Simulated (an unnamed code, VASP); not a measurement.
**BaH: VASP beside the unnamed code**

The input INCAR:

```
ALGO     = Normal         # electronic algorithm
EDIFF    = 1E-7           # SCF threshold, eV
ENCUT    = 520            # plane-wave cutoff, eV
GGA      = PE             # functional
ISIF     = 2              # what is computed and relaxed
ISMEAR   = 0              # smearing method
LASPH    = True           # aspherical terms in the spheres
LCHARG   = False          # write CHGCAR
LREAL    = False          # projectors in reciprocal space
LWAVE    = False          # write WAVECAR
NBANDS   = 32             # bands
NELM     = 80             # most SCF steps
PREC     = Accurate       # precision mode
SIGMA    = 0.1            # smearing width, eV
```

File KPOINTS:

```
k-points
0
Gamma
  6 6 2
```

File POSCAR:

```
BaH
1.0
    3.8510925900      0.0000000000      0.0000000000
   -1.9255463000      3.3351440200      0.0000000000
    0.0000000000      0.0000000000     12.9776546400
Ba H
4 4
Direct
    0.0000000000      0.0000000000      0.0000000000
    0.0000000000      0.0000000000      0.5000000000
    0.3333333300      0.6666666700      0.7500000000
    0.6666666700      0.3333333300      0.2500000000
    0.3333333300      0.6666666700      0.1250000000
    0.6666666700      0.3333333300      0.6250000000
    0.3333333300      0.6666666700      0.3750000000
    0.6666666700      0.3333333300      0.8750000000
```

Input for the unnamed code:

```yaml
crystal:
  lattice:
    - [3.85109259, 0.0, 0.0]
    - [-1.9255463, 3.33514402, 0.0]
    - [0.0, 0.0, 12.97765464]
  atoms:
    - { symbol: Ba, position: [0.0, 0.0, 0.0] }
    - { symbol: Ba, position: [0.0, 0.0, 0.5] }
    - { symbol: Ba, position: [0.33333333, 0.66666667, 0.75] }
    - { symbol: Ba, position: [0.66666667, 0.33333333, 0.25] }
    - { symbol: H, position: [0.33333333, 0.66666667, 0.125] }
    - { symbol: H, position: [0.66666667, 0.33333333, 0.625] }
    - { symbol: H, position: [0.33333333, 0.66666667, 0.375] }
    - { symbol: H, position: [0.66666667, 0.33333333, 0.875] }
basis:
  ecutwfc: 420
kpoints:
  mp_grid: { grid: [6, 6, 2] }
hamiltonian:
  xc: pbe
scf:
  occupations: { method: gaussian, width: 0.1 }
  lower_state_search: "off"
output:
  forces: true
  stress: true
  eigenvalues: true
```

Change from the starting cell: species swapped into the TiAs type (P6_3/mmc, No. 194).

Alike in both runs: task single point; functional PBE; k mesh 6 × 6 × 2; occupations gaussian, width 0.1 eV; no spin polarisation.

```csv
,VASP,unnamed code
version,VASP 6.6.1,unnamed code
potentials or method,"VASP PAW PBE potentials, release 64 (Ba_sv, H)","scalar-relativistic, plane waves, PAW"
plane-wave cutoff (eV),520,420
valence electrons in the cell,44,44
```

```csv
,VASP,unnamed code,unnamed code less VASP
gap on the k mesh at the Fermi level (eV),none,none,-
pressure (GPa),6.1,5.3,-0.80
"traceless stress, the component that is largest in VASP (GPa)",-1.43,-1.39,+0.038
rms of the force components (eV/Å),0.004,0.008,+0.0047
```

Atom by atom the forces differ by 0.005 eV/Å (rms over components). A gap of «none» marks a metal or a gap that the smearing closes.

Neither program's run includes spin-orbit coupling.

Run times:

- unnamed code: 3.1 s of wall time on 1 thread of an AMD EPYC 7B13 (Zen 3), started by `dft run input.yaml --threads 1 --pin off --max-ram 2048MiB --backend cpu --events-out ev --progress --plain --runs-dir out`.

Each time is that of a single run on a host shared with other jobs, which can slow it. A time includes anything else that the run computed. The unnamed code was a development build.
